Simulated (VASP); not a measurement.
# ZnH2I4: single point with PBE

ZnH2I4:

```xyz
7
Lattice="-2.7355 2.7355 8.9415 2.7355 -2.7355 8.9415 2.7355 2.7355 -8.9415" Properties=species:S:1:pos:R:3 pbc="T T T"
Zn    0.0000    0.0000    0.0000
H     0.0000    0.0000    5.2265
H     0.0000    0.0000   12.6564
I     0.0000    2.7355    0.0000
I     2.7355    0.0000    0.0000
I     0.0000    0.0000   14.2807
I     0.0000    0.0000    3.6023
```

The cell was generated, and may not be a known phase.

| Quantity | Value |
| --- | --- |
| Program | VASP 6.6.1 |
| Task | single point |
| Functional | PBE |
| Potentials or basis | VASP PAW PBE potentials, release 64 (Zn, H, I) |
| Cutoff | 520 eV |
| k mesh | 4 × 4 × 4 |
| Occupations | gaussian, width 0.15 eV |
| Spin | no spin polarisation |

```json
{
 "Pressure": "0.6 GPa",
 "Largest force": "0.075 eV/Å",
 "Band gap on the k mesh": "zero (bands 21 and 22 overlap by 0.73 eV)"
}
```

Forces in eV/Å, atoms in the order of the input:
```
Zn   0.000  0.000  0.000
H    0.000  0.000  0.030
H    0.000  0.000 -0.030
I    0.000  0.000  0.000
I    0.000  0.000  0.000
I    0.000  0.000  0.075
I    0.000  0.000 -0.075
```

Stress tensor (GPa, compression positive):
```
0.55 0.00 0.00
0.00 0.55 0.00
0.00 0.00 0.72
```

Levels at points of the mesh, in eV from the Fermi level:
```csv
k point,band 18,band 19,band 20,band 21,band 22,band 23,band 24,band 25
"(0.00, 0.00, 0.00)",-0.94,-0.64,-0.64,-0.47,-0.47,3.34,3.37,5.36
"(0.50, 0.00, 0.00)",-1.19,-1.03,-1.00,-0.90,2.48,2.91,4.16,5.04
"(0.50, 0.50, 0.00)",-0.50,-0.36,-0.30,0.22,2.16,3.57,4.43,4.45
"(0.50, 0.50, 0.50)",-0.94,-0.64,-0.64,-0.51,-0.51,3.47,4.33,5.34
```

Wall time 2.6 min on 1 thread of Intel(R) Xeon(R) 6975P-C (Granite Rapids) (shared host), peak memory 0.73 GiB.

Caveat: spin-orbit coupling is left out, which moves the levels of the heavy elements.
